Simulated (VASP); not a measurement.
Here is a VASP 6.6.1 calculation.

The input INCAR:

```
SYSTEM = Na
PREC = Accurate ; ENCUT = 520
EDIFF = 1E-6 ; ISMEAR = 0
SIGMA = 0.1 ; LREAL = .FALSE.
LASPH = .TRUE. ; NELM = 80
ALGO = Normal ; ISIF = 2
LWAVE = .FALSE. ; LCHARG = .FALSE.
LDIPOL = .TRUE. ; IDIPOL = 3
DIPOL = 0.5 0.5 0.500 ; GGA = PS
NBANDS = 38 ; EFIELD = -1.5
ISYM = 0
```

Contents of KPOINTS:

```
Automatic mesh
0
G
  10 5 1
  0 0 0
```

POSCAR

```
Na
1.0
    3.7241712022      0.0000000000      0.0000000000
   -1.8620856011      6.8454848088      0.0000000000
    0.0000000000      0.0000000000     24.0086195710
Na
8
Direct
    0.7822352067      0.5644704135      0.3123878063
    0.0507334664      0.1014669327      0.3321364583
    0.3932247644      0.7864495289      0.4308797181
    0.6617230241      0.3234460481      0.4506283701
    0.0042143221      0.0084286443      0.5493716299
    0.2727125818      0.5454251635      0.5691202819
    0.6152038799      0.2304077597      0.6678635417
    0.8837021395      0.7674042789      0.6876121937
```

Potentials or basis: VASP PAW PBE potentials, release 64 (Na_pv).

Run with:

```console
$ cat potpaw_PBE.64/Na_pv/POTCAR > POTCAR
$ mpirun -np 1 vasp_std > vasp.out
```

Task: What does it give for the largest force?

Result: 0.067 eV/Å.

Task: Estimate the band gap on the k mesh.

Result: Zero (bands 28 and 29 overlap by 2.26 eV).

Forces on the atoms (eV/Å):
```
Na   0.000  0.025 -0.009
Na   0.000 -0.020 -0.027
Na   0.000  0.007 -0.007
Na   0.000 -0.006 -0.020
Na   0.000  0.005  0.008
Na   0.000 -0.004 -0.010
Na   0.000  0.024  0.006
Na   0.000 -0.031  0.059
```

Caveat: the PAW data sets were made with another functional, which shifts forces and pressure a little.

Time and hardware: the PBEsol single point behind this (8 atoms in its input) took 25 min on one MPI rank of Intel Xeon Platinum 8259CL (Skylake/Cascade Lake). The host was shared with other jobs, which can slow a run.
